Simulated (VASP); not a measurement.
Set up this calculation in VASP 6.6.1, as the native input.

```yaml
Task: single point
Functional: PBEsol
Potentials_or_basis: VASP PAW PBE potentials, release 64 (As, Al)
Cutoff: 500 eV
k_mesh: 6 × 6 × 6
Occupations: fermi-dirac, width 0.05 eV
Spin: no spin polarisation
Dipole_correction: no
Further_INCAR_settings: ALGO = Normal; EDIFF = 1e-06; NBANDS = 11
```

The structure of AlAs lies in POSCAR:

```
AlAs
1.0
    0.0000000000      2.8304000000      2.8304000000
    2.8304000000      0.0000000000      2.8304000000
    2.8304000000      2.8304000000      0.0000000000
As Al
1 1
Direct
    0.7500000000      0.7500000000      0.7500000000
    0.0000000000      0.0000000000      0.0000000000
```

The input as run:

INCAR

```
SYSTEM = AlAs
ALGO = Normal
EDIFF = 1E-6
ENCUT = 500
GGA = PS
GGA_COMPAT = .FALSE.
ISIF = 2
ISMEAR = -1
LASPH = .TRUE.
LCHARG = .FALSE.
LREAL = .FALSE.
LWAVE = .FALSE.
NBANDS = 11
NELM = 120
PREC = Accurate
SIGMA = 0.05
```

KPOINTS

```
k-points
0
G
  6 6 6
  0 0 0
```

Potentials or basis: VASP PAW PBE potentials, release 64 (As, Al).

Launch:

```sh
$ cat potpaw_PBE.64/As/POTCAR potpaw_PBE.64/Al/POTCAR > POTCAR
$ mpirun -np 1 vasp_std > vasp.out
```

Results of the run:

- Pressure: 0.8 GPa
- Band gap on the k mesh: 1.31 eV, indirect (least direct gap 1.98 eV)

Caveat: the PAW data sets were made with another functional, which shifts forces and pressure a little.

Wall time 5.6 s on 1 thread of AMD EPYC 9R45 96-Core Processor (Zen 5) (shared host), peak memory 0.13 GiB.
